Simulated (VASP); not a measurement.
# WS2 (R3m) in VASP: single point with PBEsol

Aim: the single point of WS2 with PBEsol.

Everything below comes from runs of VASP 6.6.1. Logs are shortened: lines on timing, memory, paths and dates and some standing lists are left out, and cuts for length are marked.

### Step 1. The cell of the first run

Symmetry: R3m, No. 160, trigonal system. Conventional cell: a = 3.158 Å, b = 3.158 Å, c = 18.490 Å, α = 90.00°, β = 90.00°, γ = 120.00°. Within 3.2 Å of W (site symmetry 3m) lie 6 S at 2.39 to 2.42 Å and 6 W at 3.16 Å. Within 3.2 Å of S (site symmetry 3m) lie 3 W at 2.39 Å and 7 S at 3.13 to 3.16 Å. S (site symmetry 3m) has 3 W at 2.42 Å and 7 S at 3.13 to 3.16 Å within 3.2 Å.

### Step 2. Single point, PBEsol

The input, INCAR:

```
ALGO = Normal
EDIFF = 1E-6
ENCUT = 500
GGA = PS
GGA_COMPAT = F
ISIF = 2
ISMEAR = -1
LASPH = T
LCHARG = F
LREAL = F
LWAVE = F
NBANDS = 20
NELM = 120
PREC = Accurate
SIGMA = 0.1
```

The input, KPOINTS:

```
k-points
0
Gamma
  11 11 11
```

The input, POSCAR:

```
WS2
1.0
    1.5790000000      0.9116400000      6.1633300000
   -1.5790000000      0.9116400000      6.1633300000
    0.0000000000     -1.8232700000      6.1633300000
W S
1 2
Direct
    0.0000000000      0.0000000000      0.0000000000
    0.2497000000      0.2497000000      0.2497000000
    0.4190000000      0.4190000000      0.4190000000
```

Potentials or basis: VASP PAW PBE potentials, release 64 (W_sv, S).

Run with:

```sh
$ cat potpaw_PBE.64/W_sv/POTCAR potpaw_PBE.64/S/POTCAR > POTCAR
$ mpirun -np 1 vasp_std > vasp.out
```

OUTCAR:

```text
EDIFF = 1E-6
   ENCUT = 500
   GGA = PS
   ISIF = 2
   ISMEAR = -1
   LASPH = T
   LREAL = F
   NELM = 120
   PREC = Accurate

 ion  position               nearest neighbor table
   1  0.000  0.000  0.000-   2 2.39   2 2.39   2 2.39   3 2.42   3 2.42   3 2.42
   2  0.250  0.250  0.250-   1 2.39   1 2.39   1 2.39
   3  0.419  0.419  0.419-   1 2.42   1 2.42   1 2.42

  LATTYP: Found a trigonal (rhomboedric) cell.
 ALAT       =     6.4273606697
 COS(alpha) =     0.8792938452

  Lattice vectors:

 A1 = (   1.5790000000,   0.9116400000,   6.1633300000)
 A2 = (  -1.5790000000,   0.9116400000,   6.1633300000)
 A3 = (   0.0000000000,  -1.8232700000,   6.1633300000)

Analysis of symmetry for initial positions (statically):
=====================================================================
 Subroutine PRICEL returns:
 Original cell was already a primitive cell.

 Routine SETGRP: Setting up the symmetry group for a
 trigonal (rhombohedral) supercell.

 Subroutine GETGRP returns: Found  6 space group operations
 (whereof  6 operations were pure point group operations)
 out of a pool of 12 trial point group operations.

The static configuration has the point symmetry C_3v.

Analysis of symmetry for dynamics (positions and initial velocities):
=====================================================================
 Subroutine PRICEL returns:
 Original cell was already a primitive cell.

 Routine SETGRP: Setting up the symmetry group for a
 trigonal (rhombohedral) supercell.

 Subroutine GETGRP returns: Found  6 space group operations
 (whereof  6 operations were pure point group operations)
 out of a pool of 12 trial point group operations.

The dynamic configuration has the point symmetry C_3v.

 Subroutine INISYM returns: Found  6 space group operations
 (whereof  6 operations are pure point group operations),
 and found     1 'primitive' translations

----------------------------------------------------------------------------------------

                                     Primitive cell

  volume of cell :      53.2317

  direct lattice vectors                    reciprocal lattice vectors
     1.579000000  0.911640000  6.163330000     0.316656111  0.182821373  0.054083219
    -1.579000000  0.911640000  6.163330000    -0.316656111  0.182821373  0.054083219
     0.000000000 -1.823270000  6.163330000     0.000000000 -0.365642745  0.054083515

  length of vectors
     6.427360670  6.427360670  6.427359503     0.369621079  0.369621079  0.369620946

  position of ions in fractional coordinates (direct lattice)
     0.000000000  0.000000000  0.000000000
     0.249700000  0.249700000  0.249700000
     0.419000000  0.419000000  0.419000000

  ion indices of the primitive-cell ions
   primitive index   ion index
                 1           1
                 2           2
                 3           3

----------------------------------------------------------------------------------------

 KPOINTS: k-points

Automatic generation of k-mesh.
 Grid dimensions read from file:
 generate k-points for:   11   11   11

 Generating k-lattice:

  Cartesian coordinates                     Fractional coordinates (reciprocal lattice)
     0.028786919  0.016620125  0.004916656     0.090909091  0.000000000  0.000000000
    -0.028786919  0.016620125  0.004916656     0.000000000  0.090909091  0.000000000
     0.000000000 -0.033240250  0.004916683     0.000000000  0.000000000  0.090909091

  Length of vectors
     0.033601916  0.033601916  0.033601904

  Shift w.r.t. Gamma in fractional coordinates (k-lattice)
     0.000000000  0.000000000  0.000000000

 Subroutine IBZKPT returns following result:
 ===========================================

 Found    146 irreducible k-points:

 Following reciprocal coordinates:
            Coordinates               Weight
  0.000000  0.000000  0.000000      1.000000
  0.090909 -0.000000  0.000000      6.000000
  0.181818 -0.000000  0.000000      6.000000
  0.272727  0.000000  0.000000      6.000000
  0.363636  0.000000 -0.000000      6.000000
  0.454545  0.000000  0.000000      6.000000
[... 16 lines left out ...]
 -0.272727  0.181818 -0.000000     12.000000
 -0.181818  0.181818  0.000000      6.000000
 [... further k-points ...]
   k-points           NKPTS =    146   k-points in BZ     NKDIM =    146   number of bands    NBANDS=     20
   number of dos      NEDOS =    301   number of ions     NIONS =      3
   total plane-waves  NPLWV = 110592
   dimension x,y,z NGX =    48 NGY =   48 NGZ =   48
   dimension x,y,z NGXF=    96 NGYF=   96 NGZF=   96
   ions per type =               1   2
   NGX,Y,Z   is equivalent  to a cutoff of  12.42, 12.42, 12.42 a.u.
   NGXF,Y,Z  is equivalent  to a cutoff of  24.83, 24.83, 24.83 a.u.
 SYSTEM =  unknown system
   PREC   = accura    normal or accurate (medium, high low for compatibility)
   ISTART =      0    job   : 0-new  1-cont  2-samecut
   ICHARG =      2    charge: 1-file 2-atom 10-const
   ISPIN  =      1    spin polarized calculation?
   LNONCOLLINEAR =      F non collinear calculations
   LSORBIT =      F    spin-orbit coupling
   LASPH  =      T    aspherical Exc in radial PAW
   ENCUT  =  500.0 eV  36.75 Ry    6.06 a.u.  11.72 11.72 11.72*2*pi/ulx,y,z
   NELM   =    120;   NELMIN=  2; NELMDL= -5     # of ELM steps
   EDIFF  = 0.1E-05   stopping-criterion for ELM
   LREAL  =      F    real-space projection
   EDIFFG = 0.1E-04   stopping-criterion for IOM
   NSW    =      0    number of steps for IOM
   IBRION =     -1    ionic relax: 0-MD 1-quasi-New 2-CG
   NFREE  =      0    steps in history (QN), initial steepest desc. (CG)
   ISIF   =      2    stress and relaxation
   ISYM   =      2    0-nonsym 1-usesym 2-fastsym
   POTIM  = 0.5000    time-step for ionic-motion
   TEBEG  =    0.0;   TEEND  =   0.0 temperature during run
   PSTRESS=    0.0 pullay stress
   NELECT =      26.0000    total number of electrons
   NUPDOWN=      -1.0000    fix difference up-down
   EMIN   =  10.00;   EMAX   =-10.00  energy-range for DOS
   EFERMI =   0.00;   METHOD = LEGACY
   ISMEAR =    -1;   SIGMA  =   0.10  broadening in eV -4-tet -1-fermi 0-gaus
   EFERMI_NEDOS =   21; number of points for ismear=-14 and -15
   IALGO  =     38    algorithm
   IMIX   =      4    mixing-type and parameters
     AMIX     =   0.40;   BMIX     =  1.00
     AMIX_MAG =   1.60;   BMIX_MAG =  1.00
  volume/ion in A,a.u.               =      17.74       119.74
  Fermi-wavevector in a.u.,A,eV,Ry     =   1.289266  2.436359 22.615685  1.662206
  Thomas-Fermi vector in A             =   2.421169
   LORBIT       =      0    0 simple, 1 ext, 2 COOP (PROOUT), +10 PAW based schemes
   GGA     = PS    functional components
   LHFCALC =     F    Hartree Fock is set to
   AEXX    =    0.0000 exact exchange contribution
   IVDW    =     0    specifies the selected vdW correction
   LEPSILON=     F    determine dielectric tensor
   LRPA    =     F    only Hartree local field effects (RPA)
 non-spin polarized calculation
  energy-cutoff  :      500.00
  volume of cell :       53.23
 maximum number of plane-waves:      1364
   NGX = 23   NGY = 23   NGZ = 23

 number of electron      26.0000001 magnetization

 Free energy of the ion-electron system (eV)
  ---------------------------------------------------
  ext. energy  EPLUGINS =         0.00000000
  ---------------------------------------------------
  free energy    TOTEN  =       -25.26306854 eV

  energy without entropy =      -25.26290260  energy(sigma->0) =      -25.26298557

 E-fermi :   7.8051     XC(G=0): -11.1157

 val. band max:        7.3910899276   @ k =   0.4545   0.4545   0.4545
 cond. band min:       8.3820397353   @ k =  -0.1818   0.1818   0.0000
 fundamental gap:      0.9909498077
 Fermi energy:         7.8050718168

 k-point     1 :       0.0000    0.0000    0.0000
  band No.  band energies     occupation
      1     -67.1908      2.00000
      2     -31.4606      2.00000
      3     -31.2780      2.00000
      4     -31.2780      2.00000
      5      -8.2559      2.00000
      6      -6.2417      2.00000
[... 12 lines left out ...]
     19      15.1546      0.00000
     20      15.8022      0.00000

 k-point     2 :       0.0909   -0.0000    0.0000
  band No.  band energies     occupation
      1     -67.1893      2.00000
      2     -31.4552      2.00000
      3     -31.3078      2.00000
      4     -31.2849      2.00000
      5      -8.1126      2.00000
      6      -6.2006      2.00000
[... 12 lines left out ...]
     19      15.6802      0.00000
     20      15.9099      0.00000

 k-point     3 :       0.1818   -0.0000    0.0000
  band No.  band energies     occupation
      1     -67.1853      2.00000
      2     -31.4408      2.00000
      3     -31.3868      2.00000
      4     -31.3033      2.00000
      5      -7.7072      2.00000
      6      -6.0840      2.00000
[... 12 lines left out ...]
     19      15.7807      0.00000
     20      16.4053      0.00000

 k-point     4 :       0.2727    0.0000    0.0000
  band No.  band energies     occupation
      1     -67.1800      2.00000
      2     -31.4887      2.00000
      3     -31.4218      2.00000
      4     -31.3274      2.00000
      5      -7.1151      2.00000
      6      -5.9155      2.00000
[... 12 lines left out ...]
     19      15.3541      0.00000
     20      15.8199      0.00000

 k-point     5 :       0.3636    0.0000   -0.0000
  band No.  band energies     occupation
      1     -67.1752      2.00000
      2     -31.5808      2.00000
      3     -31.4044      2.00000
      4     -31.3493      2.00000
      5      -6.4778      2.00000
      6      -5.7411      2.00000
[... 12 lines left out ...]
     19      14.3741      0.00000
     20      14.9619      0.00000

 k-point     6 :       0.4545    0.0000    0.0000
  band No.  band energies     occupation
      1     -67.1723      2.00000
      2     -31.6349      2.00000
      3     -31.3940      2.00000
      4     -31.3623      2.00000
      5      -6.0296      2.00000
      6      -5.6274      2.00000
[... 12 lines left out ...]
     19      13.8979      0.00000
     20      14.7023      0.00000

 k-point     7 :       0.0909    0.0909    0.0000
  band No.  band energies     occupation
      1     -67.1893      2.00000
      2     -31.4552      2.00000
      3     -31.3078      2.00000
      4     -31.2849      2.00000
      5      -8.1076      2.00000
      6      -6.2113      2.00000
[... 12 lines left out ...]
     19      15.7011      0.00000
     20      15.9204      0.00000
[... 277 lines left out ...]
 k-point    20 :       0.4545    0.1818    0.0000
  band No.  band energies     occupation
      1     -67.1734      2.00000
      2     -31.5709      2.00000
      3     -31.4024      2.00000
      4     -31.3980      2.00000
      5      -6.2010      2.00000
      6      -5.6876      2.00000
[... 12 lines left out ...]
     19      15.2871      0.00000
     20      15.8559      0.00000

 k-point    21 :      -0.4545    0.1818    0.0000
  band No.  band energies     occupation
      1     -67.1710      2.00000
      2     -31.6029      2.00000
      3     -31.4273      2.00000
      4     -31.3892      2.00000
      5      -5.8254      2.00000
      6      -5.5568      2.00000
[... 12 lines left out ...]
     19      15.6148      0.00000
     20      15.8013      0.00000

 k-point    22 :      -0.3636    0.1818    0.0000
  band No.  band energies     occupation
      1     -67.1710      2.00000
      2     -31.6029      2.00000
      3     -31.4273      2.00000
      4     -31.3892      2.00000
      5      -5.8407      2.00000
      6      -5.5406      2.00000
[... 12 lines left out ...]
     19      15.3944      0.00000
     20      16.0050      0.00000

 k-point    23 :      -0.2727    0.1818   -0.0000
  band No.  band energies     occupation
      1     -67.1734      2.00000
      2     -31.5709      2.00000
      3     -31.4024      2.00000
      4     -31.3980      2.00000
      5      -6.2417      2.00000
      6      -5.6384      2.00000
[... 12 lines left out ...]
     19      15.1135      0.00000
     20      15.9130      0.00000

 k-point    24 :      -0.1818    0.1818    0.0000
  band No.  band energies     occupation
      1     -67.1775      2.00000
      2     -31.5141      2.00000
      3     -31.4127      2.00000
      4     -31.3629      2.00000
      5      -6.8133      2.00000
      6      -5.7996      2.00000
[... 12 lines left out ...]
     19      15.4309      0.00000
     20      15.9325      0.00000

 [... further k-points ...]
[... 5 lines left out ...]
  --------------------------------------------------------------------------------------
  -------------------------------------------------------------------------------------
  Total       -0.2922015     -0.2922018      0.0657897      0.0000000      0.0000000     -0.0000000
  in kB       -8.7947275     -8.7947389      1.9801504      0.0000000      0.0000011     -0.0000000
  external PRESSURE =      -5.2031053 kB  Pullay stress =       0.0000000 kB

 VOLUME and BASIS-vectors are now :
 -----------------------------------------------------------------------------
  energy-cutoff  :      500.00
  volume of cell :       53.23
      direct lattice vectors                 reciprocal lattice vectors
     1.579000000  0.911640000  6.163330000     0.316656111  0.182821373  0.054083219
    -1.579000000  0.911640000  6.163330000    -0.316656111  0.182821373  0.054083219
     0.000000000 -1.823270000  6.163330000     0.000000000 -0.365642745  0.054083515

 POSITION                                       TOTAL-FORCE (eV/Angst)
 -----------------------------------------------------------------------------------
      0.00000      0.00000      0.00000         0.000000      0.000000      0.601357
      0.00000      0.00000      4.61695         0.000000     -0.000000     -0.251890
      0.00000      0.00000      7.74731         0.000000     -0.000000     -0.349467
 -----------------------------------------------------------------------------------
    total drift:                               -0.000000      0.000019      0.000027

  FREE ENERGIE OF THE ION-ELECTRON SYSTEM (eV)
  ---------------------------------------------------
  free  energy   TOTEN  =       -25.2630685422 eV

  energy  without entropy=      -25.2629025979  energy(sigma->0) =      -25.26298557
```

Run time: 4.6 min. Hardware: 1 thread of Intel Xeon 8481C, shared host; peak memory 0.4 GiB.

Results:

```
Free energy            : -25.2631 eV
Pressure               : -0.5 GPa
Largest force          : 0.601 eV/Å
Band gap on the k mesh : 0.99 eV (least direct gap 2.13 eV)
```

Forces on the atoms (eV/Å):
```
W    0.000  0.000  0.601
S    0.000  0.000 -0.252
S    0.000  0.000 -0.349
```

Levels at points of the mesh, in eV from the valence-band top:
| k point | band 9 | band 10 | band 11 | band 12 | band 13 | band 14 | band 15 | band 16 | band 17 | band 18 |
| --- | --- | --- | --- | --- | --- | --- | --- | --- | --- | --- |
| (0.00, 0.00, 0.00) | -3.53 | -2.27 | -2.27 | -1.56 | -1.22 | 2.20 | 2.20 | 2.56 | 2.56 | 4.66 |

Caveat: the PAW data sets were made with another functional, which shifts forces and pressure a little; spin-orbit coupling is left out, which moves the levels of the heavy elements. A k mesh can miss the band edges.
